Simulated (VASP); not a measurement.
AcAgGe: single point with PBEsol

The system is AcAgGe.

```xyz
3
Lattice="4.5349 0.0000 0.0000 -2.2675 3.9273 0.0000 0.0000 0.0000 4.4483" Properties=species:S:1:pos:R:3 pbc="T T T"
Ac    0.0000    0.0000    0.0000
Ag    2.2675    1.3091    2.2241
Ge    0.0000    2.6182    2.2241
```

- Program: VASP 6.6.1
- Task: single point
- Functional: PBEsol
- Potentials or basis: VASP PAW PBE potentials, release 64 (Ac, Ag, Ge_d)
- Cutoff: 500 eV
- k mesh: 8 × 8 × 8
- Occupations: gaussian, width 0.05 eV
- Spin: no spin polarisation
- Dipole correction: no
- Further INCAR settings: ALGO = Normal; EDIFF = 1e-06; NBANDS = 25

| Item | Value |
| --- | --- |
| Pressure | -2.7 GPa |
| Band gap on the k mesh | zero (bands 18 and 19 overlap by 1.11 eV) |

Levels at points of the mesh, in eV from the Fermi level:
```csv
k point,band 15,band 16,band 17,band 18,band 19,band 20,band 21,band 22
"(0.00, 0.00, 0.00)",-4.95,-0.28,-0.28,0.10,0.13,0.52,3.68,3.68
"(0.50, 0.00, 0.00)",-4.90,-3.97,-0.52,-0.46,0.00,2.77,3.43,3.56
"(0.00, 0.00, 0.50)",-4.53,-3.74,0.96,0.96,1.81,1.81,2.08,2.08
"(0.50, 0.00, 0.50)",-4.45,-3.22,-1.73,-1.46,0.15,2.80,4.39,4.79
```

Run time: 2.6 min on 1 thread of Intel Xeon 8259CL (shared host), peak memory 0.28 GiB.

Caveat: the PAW data sets were made with another functional, which shifts forces and pressure a little; spin-orbit coupling is left out, which moves the levels of the heavy elements.
